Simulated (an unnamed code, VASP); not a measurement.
**Pd in VASP and in the unnamed code**

The input INCAR:

```
PREC = Accurate
ENCUT = 520
EDIFF = 1E-6
ISMEAR = 0
SIGMA = 0.15
LREAL = F
LASPH = T
NELM = 100
ALGO = Fast
ISIF = 2
LWAVE = F
LCHARG = F
GGA = PE
NBANDS = 11
```

The input KPOINTS:

```
regular mesh
0
Gamma
  20 20 20
```

Contents of POSCAR:

```
Pd
1.0
   -0.0972450000      1.9449000000      1.9449000000
    1.9449000000     -0.0972450000      1.9449000000
    1.8476550000      1.8476550000      0.0000000000
Pd
1
Direct
    0.0000000000      0.0000000000      0.0000000000
```

Input for the unnamed code:

```yaml
crystal:
  lattice:
    - [-0.097245, 1.9449, 1.9449]
    - [1.9449, -0.097245, 1.9449]
    - [1.847655, 1.847655, 0.0]
  atoms:
    - { symbol: Pd, position: [0.0, 0.0, 0.0] }
basis:
  ecutwfc: 420
kpoints:
  mp_grid: { grid: [20, 20, 20] }
hamiltonian:
  xc: pbe
scf:
  occupations: { method: gaussian, width: 0.15 }
output:
  forces: true
  stress: true
  eigenvalues: true
```

Change from the starting cell: strain -0.1000 x Voigt [0, 0, 0, 0, 0, 1], atoms carried along.

Alike in both runs: task single point; functional PBE; k mesh 20 × 20 × 20; occupations gaussian, width 0.15 eV; no spin polarisation.

|  | VASP | unnamed code |
| --- | --- | --- |
| version | VASP 6.6.1 | unnamed code |
| potentials or method | VASP PAW PBE potentials, release 64 (Pd) | scalar-relativistic, plane waves, PAW |
| plane-wave cutoff (eV) | 520 | 420 |
| valence electrons in the cell | 10 | 18 |

The unnamed code gave:

| Item | Value |
| --- | --- |
| gap on the k mesh at the Fermi level (eV) | none |
| pressure (GPa) | 9.8 |
| traceless stress, the component that is largest in VASP (GPa) | 9.37 |

What did VASP give for the same quantities?

gap on the k mesh at the Fermi level (eV): none; pressure (GPa): 9.5; traceless stress, the component that is largest in VASP (GPa): 9.28.

A gap of «none» marks a metal or a gap that the smearing closes. VASP's potentials hold 10 valence electrons a cell and the unnamed code's 18, so a difference there can come from the potentials and not from the codes.

Cost of the runs:

- unnamed code: 12 s of wall time on 1 thread of an Arm Neoverse V1, started by `dft run input.yaml --threads 1 --pin off --max-ram 2560MiB --backend cpu --events-out ev --progress --plain --runs-dir out`.

Each run was timed once on a host shared with other jobs, which can slow it. A run may also have computed things that aren't shown. The unnamed code was a development build.
